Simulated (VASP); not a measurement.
# HfS2 in VASP: single point with PBE+D3(BJ)

Aim: the single point of HfS2 with PBE+D3(BJ).

All numbers are computed with VASP 6.6.1; they aren't measurements. Logs are shortened: lines on timing, memory, paths and dates and some standing lists are left out, and cuts for length are marked.

**1. The cell of the first run**

The cell holds a slab with vacuum, 3 atoms: a = 3.618 Å, b = 3.618 Å, c = 28.369 Å, α = 90.00°, β = 90.00°, γ = 120.00°.

**2. Single point, PBE+D3(BJ)**

The input, INCAR:

```
SYSTEM = HfS2
  PREC = Accurate
  ENCUT = 400
  EDIFF = 1E-6
  ISMEAR = 0
  SIGMA = 0.04
  LREAL = .False.
  LASPH = .True.
  NELM = 120
  ALGO = Normal
  ISIF = 2
  LWAVE = .False.
  LCHARG = .False.
  LDIPOL = .True.
  IDIPOL = 3
  DIPOL = 0.5 0.5 0.706
  GGA = PE
  IVDW = 12
  NBANDS = 18
  GGA_COMPAT = .False.
  NELMDL = -8
```

The input, KPOINTS:

```
Automatic mesh
0
Gamma
  12 12 1
  0 0 0
```

The input, POSCAR:

```
HfS2
1.0
    3.6178544928      0.0000000000      0.0000000000
   -1.8089272464      3.1331538979      0.0000000000
    0.0000000000      0.0000000000     28.3692380013
S Hf
2 1
Direct
    0.0000000000      0.0000000000      0.6542561831
    0.3333333333      0.6666666667      0.7575181767
    0.6666666667      0.3333333333      0.7066080380
```

Potentials or basis: VASP PAW PBE potentials, release 64 (S, Hf_pv).

Launch:

```bash
cat potpaw_PBE.64/S/POTCAR potpaw_PBE.64/Hf_pv/POTCAR > POTCAR
mpirun -np 1 vasp_std > vasp.out
```

OUTCAR:

```text
SYSTEM = HfS2
   PREC = Accurate
   ENCUT = 400
   EDIFF = 1E-6
   ISMEAR = 0
   LREAL = .False.
   LASPH = .True.
   NELM = 120
   ISIF = 2
   GGA = PE
   IVDW = 12
   NELMDL = -8
 IVDW          = 12

 ion  position               nearest neighbor table
   1  0.000  0.000  0.654-   3 2.56   3 2.56   3 2.56
   2  0.333  0.667  0.758-   3 2.54   3 2.54   3 2.54
   3  0.667  0.333  0.707-   2 2.54   2 2.54   2 2.54   1 2.56   1 2.56   1 2.56

  LATTYP: Found a hexagonal cell.
 ALAT       =     3.6178544928
 C/A-ratio  =     7.8414535625

  Lattice vectors:

 A1 = (   3.6178544928,   0.0000000000,   0.0000000000)
 A2 = (  -1.8089272464,   3.1331538979,   0.0000000000)
 A3 = (   0.0000000000,   0.0000000000,  28.3692380013)

Analysis of symmetry for initial positions (statically):
=====================================================================
 Subroutine PRICEL returns:
 Original cell was already a primitive cell.

 Routine SETGRP: Setting up the symmetry group for a
 hexagonal supercell.

 Subroutine GETGRP returns: Found  6 space group operations
 (whereof  6 operations were pure point group operations)
 out of a pool of 24 trial point group operations.

The static configuration has the point symmetry C_3v.

Analysis of symmetry for dynamics (positions and initial velocities):
=====================================================================
 Subroutine PRICEL returns:
 Original cell was already a primitive cell.

 Routine SETGRP: Setting up the symmetry group for a
 hexagonal supercell.

 Subroutine GETGRP returns: Found  6 space group operations
 (whereof  6 operations were pure point group operations)
 out of a pool of 24 trial point group operations.

The dynamic configuration has the point symmetry C_3v.

 Subroutine INISYM returns: Found  6 space group operations
 (whereof  6 operations are pure point group operations),
 and found     1 'primitive' translations

----------------------------------------------------------------------------------------

                                     Primitive cell

  volume of cell :     321.5737

  direct lattice vectors                    reciprocal lattice vectors
     3.617854493  0.000000000  0.000000000     0.276406915  0.159583607  0.000000000
    -1.808927246  3.133153898  0.000000000     0.000000000  0.319167214  0.000000000
     0.000000000  0.000000000 28.369238001     0.000000000  0.000000000  0.035249449

  length of vectors
     3.617854493  3.617854493 28.369238001     0.319167214  0.319167214  0.035249449

  position of ions in fractional coordinates (direct lattice)
     0.000000000  0.000000000  0.654256183
     0.333333333  0.666666667  0.757518177
     0.666666667  0.333333333  0.706608038

  ion indices of the primitive-cell ions
   primitive index   ion index
                 1           1
                 2           2
                 3           3

----------------------------------------------------------------------------------------

 KPOINTS: Automatic mesh

Automatic generation of k-mesh.
 Grid dimensions read from file:
 generate k-points for:   12   12    1

 Generating k-lattice:

  Cartesian coordinates                     Fractional coordinates (reciprocal lattice)
     0.023033910  0.013298634  0.000000000     0.083333333  0.000000000  0.000000000
     0.000000000  0.026597268  0.000000000     0.000000000  0.083333333  0.000000000
     0.000000000  0.000000000  0.035249449     0.000000000  0.000000000  1.000000000

  Length of vectors
     0.026597268  0.026597268  0.035249449

  Shift w.r.t. Gamma in fractional coordinates (k-lattice)
     0.000000000  0.000000000  0.000000000

 Subroutine IBZKPT returns following result:
 ===========================================

 Found     19 irreducible k-points:

 Following reciprocal coordinates:
            Coordinates               Weight
  0.000000  0.000000  0.000000      1.000000
  0.083333  0.000000  0.000000      6.000000
  0.166667  0.000000  0.000000      6.000000
  0.250000  0.000000  0.000000      6.000000
  0.333333 -0.000000  0.000000      6.000000
  0.416667  0.000000  0.000000      6.000000
[... 11 lines left out ...]
  0.333333  0.250000  0.000000     12.000000
  0.333333  0.333333  0.000000      2.000000
   k-points           NKPTS =     19   k-points in BZ     NKDIM =     19   number of bands    NBANDS=     18
   number of dos      NEDOS =    301   number of ions     NIONS =      3
   total plane-waves  NPLWV = 110592
   dimension x,y,z NGX =    24 NGY =   24 NGZ =  192
   dimension x,y,z NGXF=    48 NGYF=   48 NGZF=  384
   ions per type =               2   1
   NGX,Y,Z   is equivalent  to a cutoff of  11.03, 11.03, 11.25 a.u.
   NGXF,Y,Z  is equivalent  to a cutoff of  22.06, 22.06, 22.50 a.u.
 SYSTEM =  HfS2
   PREC   = accura    normal or accurate (medium, high low for compatibility)
   ISTART =      0    job   : 0-new  1-cont  2-samecut
   ICHARG =      2    charge: 1-file 2-atom 10-const
   ISPIN  =      1    spin polarized calculation?
   LNONCOLLINEAR =      F non collinear calculations
   LSORBIT =      F    spin-orbit coupling
   LASPH  =      T    aspherical Exc in radial PAW
   ENCUT  =  400.0 eV  29.40 Ry    5.42 a.u.   5.90  5.90 46.26*2*pi/ulx,y,z
   NELM   =    120;   NELMIN=  2; NELMDL= -8     # of ELM steps
   EDIFF  = 0.1E-05   stopping-criterion for ELM
   LREAL  =      F    real-space projection
   EDIFFG = 0.1E-04   stopping-criterion for IOM
   NSW    =      0    number of steps for IOM
   IBRION =     -1    ionic relax: 0-MD 1-quasi-New 2-CG
   NFREE  =      0    steps in history (QN), initial steepest desc. (CG)
   ISIF   =      2    stress and relaxation
   ISYM   =      2    0-nonsym 1-usesym 2-fastsym
   POTIM  = 0.5000    time-step for ionic-motion
   TEBEG  =    0.0;   TEEND  =   0.0 temperature during run
   PSTRESS=    0.0 pullay stress
   NELECT =      22.0000    total number of electrons
   NUPDOWN=      -1.0000    fix difference up-down
   EMIN   =  10.00;   EMAX   =-10.00  energy-range for DOS
   EFERMI =   0.00;   METHOD = LEGACY
   ISMEAR =     0;   SIGMA  =   0.04  broadening in eV -4-tet -1-fermi 0-gaus
   EFERMI_NEDOS =   21; number of points for ismear=-14 and -15
   IALGO  =     38    algorithm
   IMIX   =      4    mixing-type and parameters
     AMIX     =   0.40;   BMIX     =  1.00
     AMIX_MAG =   1.60;   BMIX_MAG =  1.00
  volume/ion in A,a.u.               =     107.19       723.36
  Fermi-wavevector in a.u.,A,eV,Ry     =   0.669559  1.265283  6.099619  0.448309
  Thomas-Fermi vector in A             =   1.744811
   LORBIT       =      0    0 simple, 1 ext, 2 COOP (PROOUT), +10 PAW based schemes
   GGA     = PE    functional components
   LHFCALC =     F    Hartree Fock is set to
   AEXX    =    0.0000 exact exchange contribution
   IVDW    =    12    specifies the selected vdW correction
   LEPSILON=     F    determine dielectric tensor
   LRPA    =     F    only Hartree local field effects (RPA)
 non-spin polarized calculation
 Gauss-broadening in eV      SIGMA  =   0.04
  energy-cutoff  :      400.00
  volume of cell :      321.57
 maximum number of plane-waves:      5868
 NGX is ok and might be reduce to    24
   NGX = 11   NGY = 11   NGZ = 93

 number of electron      22.0000005 magnetization

 dipolmoment           0.000000      0.000000     -0.008427 electrons x Angstroem

 Free energy of the ion-electron system (eV)
  ---------------------------------------------------
  ext. energy  EPLUGINS =         0.00000000
  ---------------------------------------------------
  free energy    TOTEN  =       -22.91440726 eV

  energy without entropy =      -22.91440726  energy(sigma->0) =      -22.91440726

 E-fermi :  -4.1601     XC(G=0):  -2.3666

 val. band max:       -4.3483937744   @ k =   0.0000   0.0000   0.0000
 cond. band min:      -3.1549757153   @ k =   0.5000   0.0000   0.0000
 fundamental gap:      1.1934180591
 Fermi energy:        -4.1600516701

 k-point     1 :       0.0000    0.0000    0.0000
  band No.  band energies     occupation
      1     -35.0275      2.00000
      2     -34.9183      2.00000
      3     -34.9183      2.00000
      4     -17.1925      2.00000
      5     -15.8226      2.00000
      6      -8.4763      2.00000
[... 10 lines left out ...]
     17       1.3070      0.00000
     18       1.5982      0.00000

 k-point     2 :       0.0833    0.0000    0.0000
  band No.  band energies     occupation
      1     -35.0249      2.00000
      2     -34.9317      2.00000
      3     -34.9213      2.00000
      4     -17.1123      2.00000
      5     -15.8257      2.00000
      6      -8.3859      2.00000
[... 10 lines left out ...]
     17       1.2680      0.00000
     18       1.7609      0.00000

 k-point     3 :       0.1667    0.0000    0.0000
  band No.  band energies     occupation
      1     -35.0179      2.00000
      2     -34.9679      2.00000
      3     -34.9295      2.00000
      4     -16.8872      2.00000
      5     -15.8331      2.00000
      6      -8.1431      2.00000
[... 10 lines left out ...]
     17       1.7741      0.00000
     18       2.1631      0.00000

 k-point     4 :       0.2500    0.0000    0.0000
  band No.  band energies     occupation
      1     -35.0182      2.00000
      2     -35.0071      2.00000
      3     -34.9407      2.00000
      4     -16.5670      2.00000
      5     -15.8341      2.00000
      6      -7.9769      2.00000
[... 10 lines left out ...]
     17       2.3996      0.00000
     18       2.6928      0.00000

 k-point     5 :       0.3333   -0.0000    0.0000
  band No.  band energies     occupation
      1     -35.0660      2.00000
      2     -34.9982      2.00000
      3     -34.9519      2.00000
      4     -16.2576      2.00000
      5     -15.7902      2.00000
      6      -8.3728      2.00000
[... 10 lines left out ...]
     17       2.3421      0.00000
     18       3.1682      0.00000

 k-point     6 :       0.4167    0.0000    0.0000
  band No.  band energies     occupation
      1     -35.1011      2.00000
      2     -34.9912      2.00000
      3     -34.9600      2.00000
      4     -16.1067      2.00000
      5     -15.6514      2.00000
      6      -8.8952      2.00000
[... 10 lines left out ...]
     17       2.3321      0.00000
     18       2.5096      0.00000

 k-point     7 :       0.5000    0.0000    0.0000
  band No.  band energies     occupation
      1     -35.1139      2.00000
      2     -34.9886      2.00000
      3     -34.9630      2.00000
      4     -16.0789      2.00000
      5     -15.5644      2.00000
      6      -9.1068      2.00000
[... 10 lines left out ...]
     17       2.0266      0.00000
     18       3.0440      0.00000

 k-point     8 :       0.0833    0.0833    0.0000
  band No.  band energies     occupation
      1     -35.0201      2.00000
      2     -34.9558      2.00000
      3     -34.9276      2.00000
      4     -16.9594      2.00000
      5     -15.8312      2.00000
      6      -8.2159      2.00000
[... 10 lines left out ...]
     17       1.6507      0.00000
     18       2.0405      0.00000
[... 124 lines left out ...]
     17       3.1852      0.00000
     18       3.5052      0.00000

 k-point    15 :       0.3333    0.1667    0.0000
  band No.  band energies     occupation
      1     -35.0886      2.00000
      2     -34.9908      2.00000
      3     -34.9868      2.00000
      4     -15.9759      2.00000
      5     -15.6852      2.00000
      6      -8.6149      2.00000
[... 10 lines left out ...]
     17       2.8933      0.00000
     18       3.3736      0.00000

 k-point    16 :       0.4167    0.1667    0.0000
  band No.  band energies     occupation
      1     -35.0970      2.00000
      2     -34.9942      2.00000
      3     -34.9865      2.00000
      4     -15.9575      2.00000
      5     -15.6045      2.00000
      6      -8.7821      2.00000
[... 10 lines left out ...]
     17       3.0438      0.00000
     18       3.2334      0.00000

 k-point    17 :       0.2500    0.2500    0.0000
  band No.  band energies     occupation
      1     -35.0765      2.00000
      2     -35.0019      2.00000
      3     -34.9881      2.00000
      4     -15.9130      2.00000
      5     -15.7539      2.00000
      6      -8.3308      2.00000
[... 10 lines left out ...]
     17       3.4692      0.00000
     18       3.7210      0.00000

 k-point    18 :       0.3333    0.2500    0.0000
  band No.  band energies     occupation
      1     -35.0780      2.00000
      2     -35.0214      2.00000
      3     -34.9853      2.00000
      4     -15.8595      2.00000
      5     -15.6557      2.00000
      6      -8.4079      2.00000
[... 10 lines left out ...]
     17       3.4523      0.00000
     18       3.9313      0.00000

 k-point    19 :       0.3333    0.3333    0.0000
  band No.  band energies     occupation
      1     -35.0549      2.00000
      2     -35.0526      2.00000
      3     -34.9841      2.00000
      4     -15.8102      2.00000
      5     -15.6513      2.00000
      6      -8.0859      2.00000
[... 10 lines left out ...]
     17       3.5370      0.00000
     18       4.8029      0.00000

------------------------ aborting loop because EDIFF is reached ----------------------------------------

 vacuum level on the upper side and lower side of the slab       (xc-potential included)        -0.073         0.059

 Edisp (eV)   -0.68413

 E8    (eV) :    -0.3141

  FORCE on cell =-STRESS in cart. coord.  units (eV):
  Direction    XX          YY          ZZ          XY          YZ          ZX
  --------------------------------------------------------------------------------------
  -------------------------------------------------------------------------------------
  Total      -0.42379    -0.42379    -0.53824    -0.00000     0.00000     0.00000
  in kB      -2.11146    -2.11146    -2.68169    -0.00000     0.00000     0.00000
  external pressure =       -2.30 kB  Pullay stress =        0.00 kB

 VOLUME and BASIS-vectors are now :
 -----------------------------------------------------------------------------
  energy-cutoff  :      400.00
  volume of cell :      321.57
      direct lattice vectors                 reciprocal lattice vectors
     3.617854493  0.000000000  0.000000000     0.276406915  0.159583607  0.000000000
    -1.808927246  3.133153898  0.000000000     0.000000000  0.319167214  0.000000000
     0.000000000  0.000000000 28.369238001     0.000000000  0.000000000  0.035249449

 POSITION                                       TOTAL-FORCE (eV/Angst)
 -----------------------------------------------------------------------------------
      0.00000      0.00000     18.56075         0.000000      0.000000      0.353632
     -0.00000      2.08877     21.49021        -0.000000     -0.000000      0.008736
      1.80893      1.04438     20.04593         0.000000      0.000000     -0.362368
 -----------------------------------------------------------------------------------
    total drift:                                0.000000      0.000000      0.000375

  FREE ENERGIE OF THE ION-ELECTRON SYSTEM (eV)
  ---------------------------------------------------
  free  energy   TOTEN  =       -23.5985378992 eV

  energy  without entropy=      -23.5985378992  energy(sigma->0) =      -23.59853790

 vacuum level on the upper side and lower side of the slab         1.909         2.044
```

It took 2.2 min on 1 thread of Intel Xeon 8481C, shared host; peak memory 0.33 GiB.

Results:

```
Free energy                : -23.5985 eV
Largest force              : 0.362 eV/Å
Band gap on the k mesh     : 1.19 eV (least direct gap 2.07 eV)
Dispersion energy per atom : -0.228 eV
```

Forces in eV/Å, atoms in the order of the input:
```
S    0.000  0.000  0.354
S    0.000  0.000  0.009
Hf   0.000  0.000 -0.362
```

Caveat: spin-orbit coupling is left out, which moves the levels of the heavy elements.
